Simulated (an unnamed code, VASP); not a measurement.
Two plane-wave programs on Li2O

```xyz
3
Lattice="0.0000 2.2467 2.2467 2.2467 0.0000 2.2467 2.2467 2.2467 0.0000" Properties=species:S:1:pos:R:3 pbc="T T T"
Li    1.0298    1.1234    1.1234
Li    3.2765    3.3701    3.3701
O     0.0812    0.0000    0.0000
```

Change from the starting cell: mode 4 frozen in at -0.094 Å, equal normal strain along x, y and z +0.0000.

Alike in both runs: task single point; functional LDA; k mesh 10 × 10 × 10; occupations gaussian, width 0.05 eV; no spin polarisation.

|  | VASP | unnamed code |
| --- | --- | --- |
| version | VASP 6.6.1 | unnamed code |
| potentials or method | VASP PAW LDA potentials, release 64 (Li_sv, O), cutoff 750 eV | scalar-relativistic, plane waves, PAW |
| valence electrons in the cell | 12 | 12 |

```tsv
	VASP	unnamed code	unnamed code less VASP
gap on the k mesh at the Fermi level (eV)	4.85	4.86	+0.010
least direct gap on the mesh (eV)	5.79	5.79	-0.006
pressure (GPa)	1.7	2.0	+0.32
traceless stress, the component that is largest in VASP (GPa)	-1.26	-1.23	+0.030
rms of the force components (eV/Å)	0.447	0.442	-0.0054
```

LDA's correlation is that of Perdew and Zunger in VASP and of Perdew and Wang (1992) in the unnamed code. Atom by atom the forces differ by 0.005 eV/Å (rms over components).

Time and hardware:

- unnamed code: 4.5 s of wall time on 1 thread of an Arm Neoverse N1, started by `dft run input.yaml --threads 1 --pin off --max-ram 2048MiB --backend cpu --events-out ev --progress --plain --runs-dir out`.

Each time is that of a single run on a shared host, so it is rough. A run may also have computed things that aren't shown. The unnamed code was a development build.
